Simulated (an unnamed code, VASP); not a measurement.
**Two plane-wave programs on NbAs**

```
CELL_PARAMETERS angstrom
-1.70866 1.70866 5.76800
1.70866 -1.70866 5.76800
1.70866 1.70866 -5.76800
ATOMIC_POSITIONS crystal
Nb 0.99877 0.99877 0.00000
Nb 0.74877 0.24877 0.50000
As 0.41723 0.41723 0.00000
As 0.16723 0.66723 0.50000
```

Alike in both runs: functional LDA; k mesh 9 × 9 × 9; occupations fermi-dirac, width 0.1 eV; no spin polarisation.

The unnamed code relaxed the structure, and its values are those at the end. VASP's run is a single point on that final structure, the one shown.

|  | VASP | unnamed code |
| --- | --- | --- |
| version | VASP 6.6.1 | unnamed code |
| potentials or method | VASP PAW LDA potentials, release 64 (Nb_sv, As) | PAW plane waves |
| plane-wave cutoff (eV) | 520 | 420 |
| valence electrons in the cell | 36 | 56 |

|  | VASP | unnamed code | unnamed code less VASP |
| --- | --- | --- | --- |
| gap on the k mesh at the Fermi level (eV) | none | none | - |
| pressure (GPa) | 0.4 | 0.0 | -0.41 |

The unnamed code warns that its potentials were made for another functional, while VASP's fit it. LDA's correlation is that of Perdew and Zunger in VASP and of Perdew and Wang (1992) in the unnamed code. A gap of «none» marks a metal or a gap that the smearing closes. VASP's potentials hold 36 valence electrons a cell and the unnamed code's 56, so a difference there can come from the potentials and not from the codes.

Cost of the runs:

- unnamed code: 39 s of wall time on 2 threads of an Intel Xeon Platinum 8488C (Sapphire Rapids), started by `dft run input.yaml --threads 2 --pin off --max-ram 5632MiB --backend cpu --events-out ev --progress --plain --runs-dir out`.

Each run was timed once on a host shared with other jobs, which can slow it. The unnamed code's time covers its whole relaxation, of 5 steps. The unnamed code was a development build.
